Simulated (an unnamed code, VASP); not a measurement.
**One calculation of Ni, two programs**

```xyz
1
Lattice="0.0000 1.8646 1.9350 1.4776 0.0000 1.9350 1.4776 1.8646 0.0000" Properties=species:S:1:pos:R:3 pbc="T T T"
Ni    0.0000    0.0000    0.0000
```

Change from the starting cell: strain +e along x and -e along y -0.1100, strain +e along z and -e/2 along x and y +0.1000.

Alike in both runs: task single point; functional PBE; k mesh 22 × 22 × 22; occupations gaussian, width 0.15 eV; collinear spin.

|  | VASP | unnamed code |
| --- | --- | --- |
| version | VASP 6.6.1 | unnamed code |
| potentials or method | VASP PAW PBE potentials, release 64 (Ni) | scalar-relativistic, plane waves, PAW |
| plane-wave cutoff (eV) | 520 | 520 |
| valence electrons in the cell | 10 | 18 |

The unnamed code gave:

```
gap on the k mesh at the Fermi level (eV)                     : none
pressure (GPa)                                                : 6.3
traceless stress, the component that is largest in VASP (GPa) : -7.77
net moment per atom (μB)                                      : 0.57
size of the moment on the site where the two differ most (μB) : 0.60
```

Question: What did VASP give for the same quantities?

Answer: gap on the k mesh at the Fermi level (eV): none; pressure (GPa): 6.1; traceless stress, the component that is largest in VASP (GPa): -7.52; net moment per atom (μB): 0.55; size of the moment on the site where the two differ most (μB): 0.56.

Site moments also hang on the region over which each program counts them. A gap of «none» marks a metal or a gap that the smearing closes. VASP's potentials hold 10 valence electrons a cell and the unnamed code's 18, so a difference there can come from the potentials and not from the codes.

How long it took:

- unnamed code: 32 s of wall time on 1 thread of an Intel Xeon 6975P-C (Granite Rapids), started by `dft run input.yaml --threads 1 --pin off --max-ram 2048MiB --backend cpu --events-out ev --progress --plain --runs-dir out`.

Each run was timed once on a shared host, so it is rough. A time includes anything else that the run computed. The unnamed code was a development build. These times show the scale of the cost.
